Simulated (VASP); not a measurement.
# NdMo in VASP: further runs, part 2 of 2

VASP 6.6.1.

## 3. Single point, PBE

This run uses another cell than the first one, of 22.73 Å³/atom.

File INCAR:

```
SYSTEM = NdMo
PREC = Accurate ; ENCUT = 500
EDIFF = 1E-6 ; ISMEAR = 0
SIGMA = 0.2 ; LREAL = .False.
LASPH = .True. ; NELM = 200
ALGO = Normal ; ISIF = 2
LWAVE = .False. ; LCHARG = .True.
GGA = PE ; LELF = .True.
LVHAR = .True. ; NBANDS = 20
GGA_COMPAT = .False. ; LMAXMIX = 6
```

File KPOINTS:

```
regular mesh
0
Gamma
  6 6 6
  0 0 0
```

File POSCAR:

```
NdMo
1.0
    3.1580542181      0.0000000000      0.0000000000
   -1.5790271090      2.7349551794      0.0000000000
    0.0000000000      0.0000000000      5.2627677425
Nd Mo
1 1
Direct
    0.3333333333      0.6666666667      0.0000000000
    0.6666666667      0.3333333333      0.5000000000
```

Potentials or basis: VASP PAW PBE potentials, release 64 (Nd_3, Mo_sv), 4f in core.

Run with:

```bash
> cat potpaw_PBE.64/Nd_3/POTCAR potpaw_PBE.64/Mo_sv/POTCAR > POTCAR
> mpirun -np 1 vasp_std > vasp.out
```

OUTCAR:

```text
SYSTEM = NdMo
   PREC = Accurate
   ENCUT = 500
   EDIFF = 1E-6
   ISMEAR = 0
   LREAL = .False.
   LASPH = .True.
   NELM = 200
   ISIF = 2
   GGA = PE

 ion  position               nearest neighbor table
   1  0.333  0.667  0.000-   2 3.20   2 3.20   2 3.20   2 3.20   2 3.20   2 3.20
   2  0.667  0.333  0.500-   1 3.20   1 3.20   1 3.20   1 3.20   1 3.20   1 3.20

  LATTYP: Found a hexagonal cell.
 ALAT       =     3.1580542181
 C/A-ratio  =     1.6664589583

  Lattice vectors:

 A1 = (   3.1580542181,   0.0000000000,   0.0000000000)
 A2 = (  -1.5790271090,   2.7349551794,   0.0000000000)
 A3 = (   0.0000000000,   0.0000000000,   5.2627677425)

Analysis of symmetry for initial positions (statically):
=====================================================================
 Subroutine PRICEL returns:
 Original cell was already a primitive cell.

 Routine SETGRP: Setting up the symmetry group for a
 hexagonal supercell.

 Subroutine GETGRP returns: Found 12 space group operations
 (whereof 12 operations were pure point group operations)
 out of a pool of 24 trial point group operations.

The static configuration has the point symmetry D_3h.

Analysis of symmetry for dynamics (positions and initial velocities):
=====================================================================
 Subroutine PRICEL returns:
 Original cell was already a primitive cell.

 Routine SETGRP: Setting up the symmetry group for a
 hexagonal supercell.

 Subroutine GETGRP returns: Found 12 space group operations
 (whereof 12 operations were pure point group operations)
 out of a pool of 24 trial point group operations.

The dynamic configuration has the point symmetry D_3h.

 Subroutine INISYM returns: Found 12 space group operations
 (whereof 12 operations are pure point group operations),
 and found     1 'primitive' translations

----------------------------------------------------------------------------------------
[... 109 lines left out ...]
   EFERMI_NEDOS =   21; number of points for ismear=-14 and -15
   IALGO  =     38    algorithm
   IMIX   =      4    mixing-type and parameters
     AMIX     =   0.40;   BMIX     =  1.00
     AMIX_MAG =   1.60;   BMIX_MAG =  1.00
  volume/ion in A,a.u.               =      22.73       153.37
  Fermi-wavevector in a.u.,A,eV,Ry     =   1.341303  2.534695 24.478149  1.799093
  Thomas-Fermi vector in A             =   2.469547
   LORBIT       =      0    0 simple, 1 ext, 2 COOP (PROOUT), +10 PAW based schemes
   GGA     = PE    functional components
   LHFCALC =     F    Hartree Fock is set to
   AEXX    =    0.0000 exact exchange contribution
   IVDW    =     0    specifies the selected vdW correction
   LEPSILON=     F    determine dielectric tensor
   LRPA    =     F    only Hartree local field effects (RPA)
 non-spin polarized calculation
 Gauss-broadening in eV      SIGMA  =   0.20
  energy-cutoff  :      500.00
  volume of cell :       45.46
 maximum number of plane-waves:      1172
 NGX is ok and might be reduce to    24

 number of electron      25.0000001 magnetization

 Free energy of the ion-electron system (eV)
  ---------------------------------------------------
  ext. energy  EPLUGINS =         0.00000000
  ---------------------------------------------------
  free energy    TOTEN  =       -13.70219271 eV

  energy without entropy =      -13.64085408  energy(sigma->0) =      -13.67152339

 E-fermi :   6.7929     XC(G=0): -11.4928

 val. band max:        6.7545154038   @ k =   0.5000   0.0000   0.0000
 cond. band min:       6.8701003267   @ k =   0.3333   0.0000   0.3333
 fundamental gap:      0.1155849229
 Fermi energy:         6.7929005453

 k-point     1 :       0.0000    0.0000    0.0000
  band No.  band energies     occupation
      1     -53.9697      2.00000
      2     -30.7662      2.00000
      3     -28.0648      2.00000
      4     -27.8318      2.00000
      5     -27.8318      2.00000
      6     -11.9055      2.00000
[... 541 lines left out ...]
     19      11.7616      0.00000
     20      13.3725      0.00000

 [... further k-points ...]

------------------------ aborting loop because EDIFF is reached ----------------------------------------

  FORCE on cell =-STRESS in cart. coord.  units (eV):
  Direction    XX          YY          ZZ          XY          YZ          ZX
  --------------------------------------------------------------------------------------
  -------------------------------------------------------------------------------------
  Total       -0.0710641     -0.0710641      0.1697506     -0.0000000      0.0000000      0.0000000
  in kB       -2.5048224     -2.5048224      5.9832597     -0.0000000      0.0000000      0.0000000
  external PRESSURE =       0.3245383 kB  Pullay stress =       0.0000000 kB

 VOLUME and BASIS-vectors are now :
 -----------------------------------------------------------------------------
  energy-cutoff  :      500.00
  volume of cell :       45.46
      direct lattice vectors                 reciprocal lattice vectors
     3.158054218  0.000000000  0.000000000     0.316650675  0.182818352  0.000000000
    -1.579027109  2.734955179  0.000000000     0.000000000  0.365636705  0.000000000
     0.000000000  0.000000000  5.262767743     0.000000000  0.000000000  0.190014086

 POSITION                                       TOTAL-FORCE (eV/Angst)
 -----------------------------------------------------------------------------------
     -0.00000      1.82330      0.00000        -0.000000      0.000000      0.000000
      1.57903      0.91165      2.63138         0.000000      0.000000      0.000000
 -----------------------------------------------------------------------------------
    total drift:                               -0.000000      0.000000      0.000000

  FREE ENERGIE OF THE ION-ELECTRON SYSTEM (eV)
  ---------------------------------------------------
  free  energy   TOTEN  =       -13.7021927094 eV

  energy  without entropy=      -13.6408540768  energy(sigma->0) =      -13.67152339
```

Wall time 18 s (1 thread of Intel Xeon Platinum 8488C (Sapphire Rapids), shared host); peak memory 0.17 GiB.

Results:

| Quantity | Value |
| --- | --- |
| Free energy | -13.7022 eV |
| Pressure | 0.0 GPa |
| Band gap on the k mesh | zero (an odd number of electrons rules out a gap without spin polarisation) |

Caveat: the k points lie up to 0.38 Å⁻¹ apart, too coarse for converged energies and pressures of a metal; spin-orbit coupling is left out, which moves the levels of the heavy elements; the 4f electrons are frozen in the core, so they carry no moment and show no levels. Spin polarisation is off, so any magnetic state and its effect on volume and gap are missing.

The gap in the log of VASP goes by the Fermi energy; the results here count the filled bands.